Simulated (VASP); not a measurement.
A run of VASP 6.6.1 is set up as follows.

Contents of INCAR:

```
PREC = Accurate
ENCUT = 520
EDIFF = 1E-6
ISMEAR = -1
SIGMA = 0.01
LREAL = False
LASPH = True
NELM = 120
ALGO = Normal
ISIF = 2
LWAVE = False
LCHARG = False
GGA = PE
NBANDS = 86
NELECT = 136.0
GGA_COMPAT = False
```

The input KPOINTS:

```
regular mesh
0
Gamma
  1 1 1
```

Contents of POSCAR:

```
Si8O16F
1.0
    0.0000000000      5.0813926900      7.0944098900
    5.0813926900      0.0000000000      7.0944098900
    5.0813926900      5.0813926900      0.0000000000
Si O F
8 16 1
Direct
    0.2515462551      0.2681727993      0.4484988343
    0.7506504987      0.7432627603      0.9662632555
    0.0915765011      0.6915224580      0.0889976163
    0.5921513094      0.1638175567      0.6219125066
    0.3951113479      0.8555496849      0.3707227920
    0.9037090108      0.3448358488      0.8565040933
   -0.0145708366      0.0102207919      0.2812150585
    0.4970359203      0.5036632372      0.7753062100
    0.1205923085      0.2519714482      0.6875638901
    0.6013620484      0.7427921727      0.1946260294
    0.4601081570      0.3782406405      0.7010859014
    0.9577373223      0.8579650687      0.2506622986
    0.4690201746      0.2007856406      0.4723935857
    0.9664663856      0.6631056548      0.9960756985
    0.2162012146      0.8704976256      0.3293980274
    0.7395718605      0.3510352682      0.7961923435
   -0.0472940830      0.2047535500      0.0862168768
    0.4553684400      0.7103817955      0.5955918627
    0.3189451852      0.0871807710      0.3508271012
    0.7966046807      0.5848761122      0.8540038260
    0.3526026851      0.5527857967      1.0018899550
    0.8169158607      0.1115543154      0.4840833738
    0.1199721195      0.4913962772      0.3082165943
    0.6216906945      0.9767913746      0.8240664922
    0.0616650025     -0.1061043576      0.8815283880
```

Potentials or basis: VASP PAW PBE potentials, release 64 (Si, O, F).

The run is started by

```sh
$ cat potpaw_PBE.64/Si/POTCAR potpaw_PBE.64/O/POTCAR potpaw_PBE.64/F/POTCAR > POTCAR
$ mpirun -np 1 vasp_gam > vasp.out
```

(1) Estimate the largest force.

## Answers

(1) 0.159 eV/Å.

Caveat: the k points lie up to 0.98 Å⁻¹ apart, too coarse for converged energies, forces and pressures; the cell carries a net charge on a neutralising background, which shifts energy and pressure.

Time and hardware: the PBE single point behind this (25 atoms in its input) needed 87 s of wall time on one MPI rank of Intel Xeon 8481C. The host was shared with other jobs.
